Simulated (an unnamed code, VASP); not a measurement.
KAgF2: VASP beside the unnamed code

```
K Ag F
1.0
     1.85868    1.07311    5.90317
    -1.85868    1.07311    5.90317
     0.00000   -2.14622    5.90317
K Ag F
1 1 2
Direct
  0.00000 0.00000 0.00000
  0.50000 0.50000 0.50000
  0.24455 0.24455 0.24455
  0.75545 0.75545 0.75545
```

Alike in both runs: task single point; functional PBE; k mesh 6 × 6 × 6; no spin polarisation.

|  | VASP | unnamed code |
| --- | --- | --- |
| version | VASP 6.6.1 | unnamed code |
| potentials or method | VASP PAW PBE potentials, release 64 (K_sv, Ag, F) | plane waves, PAW |
| plane-wave cutoff (eV) | 600 | 420 |
| occupations | gaussian, width 0.01 eV | fixed |
| valence electrons in the cell | 34 | 42 |

|  | VASP | unnamed code | unnamed code less VASP |
| --- | --- | --- | --- |
| gap on the k mesh at the Fermi level (eV) | 1.78 | 1.79 | +0.017 |
| pressure (GPa) | -0.1 | 0.0 | +0.13 |
| rms of the force components (eV/Å) | 0.007 | 0.001 | -0.0055 |

Atom by atom the forces differ by 0.008 eV/Å (rms over components). VASP's potentials hold 34 valence electrons a cell and the unnamed code's 42, so a difference there can come from the potentials and not from the codes.

How long it took:

|  | VASP | unnamed code |
| --- | --- | --- |
| wall time | not given | 1.4 s |
| run on | 1 core | 2 threads |
| processor | AMD EPYC 7R43 (Zen 3) | Arm Neoverse V2 |
| launch command | `mpirun -np 1 vasp_std > vasp.out` | `dft run input.yaml --threads 2 --pin off --max-ram 2764MiB --backend cpu --events-out ev --progress --plain --runs-dir out` |

Each time is that of a single run on a host shared with other jobs, which can slow it. A run may also have computed things that aren't shown. The unnamed code was a development build. These times show the scale of the cost.
